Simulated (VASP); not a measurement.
# HfH3 (I4/mmm) in VASP: single point with PBEsol

Aim: the single point of HfH3 with PBEsol.

Everything below comes from runs of VASP 6.6.1. Logs are shortened: lines on timing, memory, paths and dates and some standing lists are left out, and cuts for length are marked.

### 1 The cell of the first run

Symmetry: I4/mmm, No. 139, tetragonal system. The conventional cell has a = 3.053 Å, b = 3.053 Å, c = 6.068 Å, α = 90.00°, β = 90.00°, γ = 90.00°. Hf (site symmetry 4/mmm) has 12 H at 2.15 to 2.16 Å within 2.8 Å. H (site symmetry -4m2) has 4 Hf at 2.15 Å and 8 H at 2.15 to 2.16 Å within 2.8 Å. Within 2.8 Å of H (site symmetry 4/mmm) lie 8 H at 2.15 Å and 4 Hf at 2.16 Å.

### 2 Single point, PBEsol

File INCAR:

```
  PREC = Accurate
  ENCUT = 520
  EDIFF = 1E-7
  ISMEAR = 0
  SIGMA = 0.1
  LREAL = F
  LASPH = T
  NELM = 60
  ALGO = Normal
  ISIF = 2
  LWAVE = F
  LCHARG = F
  GGA = PS
  NBANDS = 14
```

File KPOINTS:

```
regular mesh
0
Gamma
  20 20 20
```

File POSCAR:

```
HfH3
1.0
   -1.5265120000      1.5265120000      3.0340320000
    1.5265120000     -1.5265120000      3.0340320000
    1.5265120000      1.5265120000     -3.0340320000
Hf H
1 3
Direct
    0.0000000000      0.0000000000      0.0000000000
    0.7500000000      0.2500000000      0.5000000000
    0.2500000000      0.7500000000      0.5000000000
    0.5000000000      0.5000000000      0.0000000000
```

Potentials or basis: VASP PAW PBE potentials, release 64 (Hf_pv, H).

The run is started by

```
$ cat potpaw_PBE.64/Hf_pv/POTCAR potpaw_PBE.64/H/POTCAR > POTCAR
$ mpirun -np 1 vasp_std > vasp.out
```

OUTCAR:

```text
PREC = Accurate
   ENCUT = 520
   EDIFF = 1E-7
   ISMEAR = 0
   LREAL = F
   LASPH = T
   NELM = 60
   ISIF = 2
   GGA = PS

 ion  position               nearest neighbor table
   1  0.000  0.000  0.000-   2 2.15   3 2.15   2 2.15   3 2.15   2 2.15   3 2.15   2 2.15   3 2.15
                             4 2.16   4 2.16   4 2.16   4 2.16
   2  0.750  0.250  0.500-   1 2.15   1 2.15   1 2.15   1 2.15
   3  0.250  0.750  0.500-   1 2.15   1 2.15   1 2.15   1 2.15
   4  0.500  0.500  0.000-   1 2.16   1 2.16   1 2.16   1 2.16

  LATTYP: Found a body centered tetragonal cell.
 ALAT       =     3.0530240000
 C/A-ratio  =     1.9875585649

  Lattice vectors:

 A1 = (  -1.5265120000,   1.5265120000,   3.0340320000)
 A2 = (   1.5265120000,  -1.5265120000,   3.0340320000)
 A3 = (   1.5265120000,   1.5265120000,  -3.0340320000)

Analysis of symmetry for initial positions (statically):
=====================================================================
 Subroutine PRICEL returns:
 Original cell was already a primitive cell.

 Routine SETGRP: Setting up the symmetry group for a
 body centered tetragonal supercell.

 Subroutine GETGRP returns: Found 16 space group operations
 (whereof 16 operations were pure point group operations)
 out of a pool of 16 trial point group operations.

The static configuration has the point symmetry D_4h.

Analysis of symmetry for dynamics (positions and initial velocities):
=====================================================================
 Subroutine PRICEL returns:
 Original cell was already a primitive cell.

 Routine SETGRP: Setting up the symmetry group for a
 body centered tetragonal supercell.

 Subroutine GETGRP returns: Found 16 space group operations
 (whereof 16 operations were pure point group operations)
 out of a pool of 16 trial point group operations.

The dynamic configuration has the point symmetry D_4h.

 Subroutine INISYM returns: Found 16 space group operations
 (whereof 16 operations are pure point group operations),
 and found     1 'primitive' translations

----------------------------------------------------------------------------------------

                                     Primitive cell

  volume of cell :      28.2801

  direct lattice vectors                    reciprocal lattice vectors
    -1.526512000  1.526512000  3.034032000     0.000000000  0.327544101  0.164797207
     1.526512000 -1.526512000  3.034032000     0.327544101  0.000000000  0.164797207
     1.526512000  1.526512000 -3.034032000     0.327544101  0.327544101  0.000000000

  length of vectors
     3.723684727  3.723684727  3.723684727     0.366665048  0.366665048  0.463217309

  position of ions in fractional coordinates (direct lattice)
     0.000000000  0.000000000  0.000000000
     0.750000000  0.250000000  0.500000000
     0.250000000  0.750000000  0.500000000
     0.500000000  0.500000000  0.000000000

  ion indices of the primitive-cell ions
   primitive index   ion index
                 1           1
                 2           2
                 3           3
                 4           4

----------------------------------------------------------------------------------------

 KPOINTS: regular mesh

Automatic generation of k-mesh.
 Grid dimensions read from file:
 generate k-points for:   20   20   20

 Generating k-lattice:

  Cartesian coordinates                     Fractional coordinates (reciprocal lattice)
     0.000000000  0.016377205  0.008239860     0.050000000  0.000000000  0.000000000
     0.016377205  0.000000000  0.008239860     0.000000000  0.050000000  0.000000000
     0.016377205  0.016377205  0.000000000     0.000000000  0.000000000  0.050000000

  Length of vectors
     0.018333252  0.018333252  0.023160865

  Shift w.r.t. Gamma in fractional coordinates (k-lattice)
     0.000000000  0.000000000  0.000000000

 Subroutine IBZKPT returns following result:
 ===========================================

 Found    641 irreducible k-points:

 Following reciprocal coordinates:
            Coordinates               Weight
  0.000000  0.000000  0.000000      1.000000
  0.050000  0.000000 -0.000000      8.000000
  0.100000  0.000000 -0.000000      8.000000
  0.150000  0.000000 -0.000000      8.000000
  0.200000  0.000000 -0.000000      8.000000
  0.250000  0.000000 -0.000000      8.000000
[... 16 lines left out ...]
 -0.400000  0.050000  0.000000     16.000000
 -0.350000  0.050000  0.000000     16.000000
 [... further k-points ...]
   k-points           NKPTS =    641   k-points in BZ     NKDIM =    641   number of bands    NBANDS=     14
   number of dos      NEDOS =    301   number of ions     NIONS =      4
   total plane-waves  NPLWV =  21952
   dimension x,y,z NGX =    28 NGY =   28 NGZ =   28
   dimension x,y,z NGXF=    56 NGYF=   56 NGZF=   56
   ions per type =               1   3
   NGX,Y,Z   is equivalent  to a cutoff of  12.50, 12.50, 12.50 a.u.
   NGXF,Y,Z  is equivalent  to a cutoff of  25.00, 25.00, 25.00 a.u.
 SYSTEM =  unknown system
   PREC   = accura    normal or accurate (medium, high low for compatibility)
   ISTART =      0    job   : 0-new  1-cont  2-samecut
   ICHARG =      2    charge: 1-file 2-atom 10-const
   ISPIN  =      1    spin polarized calculation?
   LNONCOLLINEAR =      F non collinear calculations
   LSORBIT =      F    spin-orbit coupling
   LASPH  =      T    aspherical Exc in radial PAW
   ENCUT  =  520.0 eV  38.22 Ry    6.18 a.u.   6.92  6.92  6.92*2*pi/ulx,y,z
   NELM   =     60;   NELMIN=  2; NELMDL= -5     # of ELM steps
   EDIFF  = 0.1E-06   stopping-criterion for ELM
   LREAL  =      F    real-space projection
   EDIFFG = 0.1E-05   stopping-criterion for IOM
   NSW    =      0    number of steps for IOM
   IBRION =     -1    ionic relax: 0-MD 1-quasi-New 2-CG
   NFREE  =      0    steps in history (QN), initial steepest desc. (CG)
   ISIF   =      2    stress and relaxation
   ISYM   =      2    0-nonsym 1-usesym 2-fastsym
   POTIM  = 0.5000    time-step for ionic-motion
   TEBEG  =    0.0;   TEEND  =   0.0 temperature during run
   PSTRESS=    0.0 pullay stress
   NELECT =      13.0000    total number of electrons
   NUPDOWN=      -1.0000    fix difference up-down
   EMIN   =  10.00;   EMAX   =-10.00  energy-range for DOS
   EFERMI =   0.00;   METHOD = LEGACY
   ISMEAR =     0;   SIGMA  =   0.10  broadening in eV -4-tet -1-fermi 0-gaus
   EFERMI_NEDOS =   21; number of points for ismear=-14 and -15
   IALGO  =     38    algorithm
   IMIX   =      4    mixing-type and parameters
     AMIX     =   0.40;   BMIX     =  1.00
     AMIX_MAG =   1.60;   BMIX_MAG =  1.00
  volume/ion in A,a.u.               =       7.07        47.71
  Fermi-wavevector in a.u.,A,eV,Ry     =   1.263463  2.387598 21.719496  1.596338
  Thomas-Fermi vector in A             =   2.396818
   LORBIT       =      0    0 simple, 1 ext, 2 COOP (PROOUT), +10 PAW based schemes
   GGA     = PS    functional components
   LHFCALC =     F    Hartree Fock is set to
   AEXX    =    0.0000 exact exchange contribution
   IVDW    =     0    specifies the selected vdW correction
   LEPSILON=     F    determine dielectric tensor
   LRPA    =     F    only Hartree local field effects (RPA)
 non-spin polarized calculation
 Gauss-broadening in eV      SIGMA  =   0.10
  energy-cutoff  :      520.00
  volume of cell :       28.28
 maximum number of plane-waves:       780
   NGX = 13   NGY = 13   NGZ = 13

 number of electron      12.9999999 magnetization

 Free energy of the ion-electron system (eV)
  ---------------------------------------------------
  ext. energy  EPLUGINS =         0.00000000
  ---------------------------------------------------
  free energy    TOTEN  =       -21.58342089 eV

  energy without entropy =      -21.57924584  energy(sigma->0) =      -21.58133337

 E-fermi :   5.7607     XC(G=0): -11.6693

 val. band max:        5.7590436904   @ k =  -0.3000  -0.4500   0.1000
 cond. band min:       5.7617425122   @ k =  -0.1000  -0.3500   0.1000
 fundamental gap:      0.0026988218
 Fermi energy:         5.7607321111

 k-point     1 :       0.0000    0.0000    0.0000
  band No.  band energies     occupation
      1     -25.9773      2.00000
      2     -25.5561      2.00000
      3     -25.5561      2.00000
      4      -6.6868      2.00000
      5       1.8653      2.00000
      6       3.6764      2.00000
      7       5.0896      2.00000
      8       6.4999      0.00000
      9       6.4999      0.00000
     10       9.8430      0.00000
     11      12.1925      0.00000
     12      12.2998      0.00000
     13      17.6165      0.00000
     14      18.0150      0.00000

 k-point     2 :       0.0500    0.0000   -0.0000
  band No.  band energies     occupation
      1     -25.9787      2.00000
      2     -25.5741      2.00000
      3     -25.5551      2.00000
      4      -6.6180      2.00000
      5       1.8846      2.00000
      6       3.6185      2.00000
      7       4.7420      2.00000
      8       6.5344      0.00000
      9       6.9370      0.00000
     10       9.7208      0.00000
     11      11.9552      0.00000
     12      12.5013      0.00000
     13      17.6090      0.00000
     14      18.1380      0.00000
[... 343 lines left out ...]
      1     -26.2035      2.00000
      2     -25.9931      2.00000
      3     -25.5341      2.00000
      4      -3.3843      2.00000
      5      -0.5912      2.00000
      6       3.3491      2.00000
      7       3.8709      2.00000
      8       6.8400      0.00000
      9       8.3498      0.00000
     10       8.8650      0.00000
     11      11.7326      0.00000
     12      14.2007      0.00000
     13      17.3171      0.00000
     14      17.6385      0.00000

 k-point    24 :      -0.3500    0.0500    0.0000
  band No.  band energies     occupation
      1     -26.1335      2.00000
      2     -25.9826      2.00000
      3     -25.5385      2.00000
      4      -3.9932      2.00000
      5      -0.0878      2.00000
      6       3.0868      2.00000
      7       4.2118      2.00000
      8       6.9263      0.00000
      9       8.0781      0.00000
     10       9.1660      0.00000
     11      11.3110      0.00000
     12      13.8716      0.00000
     13      17.6129      0.00000
     14      17.9831      0.00000

 [... further k-points ...]

------------------------ aborting loop because EDIFF is reached ----------------------------------------

  FORCE on cell =-STRESS in cart. coord.  units (eV):
  Direction    XX          YY          ZZ          XY          YZ          ZX
  --------------------------------------------------------------------------------------
  -------------------------------------------------------------------------------------
  Total       -0.6680795     -0.6680795     -1.3075995      0.0000000     -0.0000000      0.0000000
  in kB      -37.8493263    -37.8493263    -74.0806392      0.0000000     -0.0000000      0.0000000
  external PRESSURE =     -49.9264306 kB  Pullay stress =       0.0000000 kB

 VOLUME and BASIS-vectors are now :
 -----------------------------------------------------------------------------
  energy-cutoff  :      520.00
  volume of cell :       28.28
      direct lattice vectors                 reciprocal lattice vectors
    -1.526512000  1.526512000  3.034032000     0.000000000  0.327544101  0.164797207
     1.526512000 -1.526512000  3.034032000     0.327544101  0.000000000  0.164797207
     1.526512000  1.526512000 -3.034032000     0.327544101  0.327544101  0.000000000

 POSITION                                       TOTAL-FORCE (eV/Angst)
 -----------------------------------------------------------------------------------
      0.00000      0.00000      0.00000        -0.000000     -0.000000      0.000000
      0.00000      1.52651      1.51702         0.000000      0.000000     -0.000000
      1.52651      0.00000      1.51702        -0.000000     -0.000000     -0.000000
      0.00000      0.00000      3.03403        -0.000000     -0.000000      0.000000
 -----------------------------------------------------------------------------------
    total drift:                                0.000000     -0.000000      0.000000

  FREE ENERGIE OF THE ION-ELECTRON SYSTEM (eV)
  ---------------------------------------------------
  free  energy   TOTEN  =       -21.5834208933 eV

  energy  without entropy=      -21.5792458392  energy(sigma->0) =      -21.58133337
```

It took 7.4 min on 1 thread of Intel Xeon 8259CL, shared host; peak memory 0.37 GiB.

What came out:

* Free energy: -21.5834 eV
* Pressure: -5.0 GPa
* Band gap on the k mesh: zero (an odd number of electrons rules out a gap without spin polarisation)

Stress tensor (GPa, compression positive):
```
-3.78  0.00  0.00
 0.00 -3.78  0.00
 0.00  0.00 -7.41
```

Levels at points of the mesh, in eV from the Fermi level:
```
           k point  band 4  band 5  band 6  band 7  band 8  band 9
(0.00, 0.00, 0.00)  -12.45   -3.90   -2.08   -0.67    0.74    0.74
(0.50, 0.00, 0.00)   -8.36   -6.99   -2.37   -1.81    0.68    2.48
(0.50, 0.50, 0.00)   -7.76   -7.07   -4.68    0.99    1.18    3.27
(0.50, 0.50, 0.50)   -8.63   -7.90   -5.17    3.52    3.60    3.60
```

Caveat: the cell stands under tension; the PAW data sets were made with another functional, which shifts forces and pressure a little; spin-orbit coupling is left out, which moves the levels of the heavy elements; an odd number of electrons without spin polarisation forces a metal; a magnetic or distorted state may lie lower.
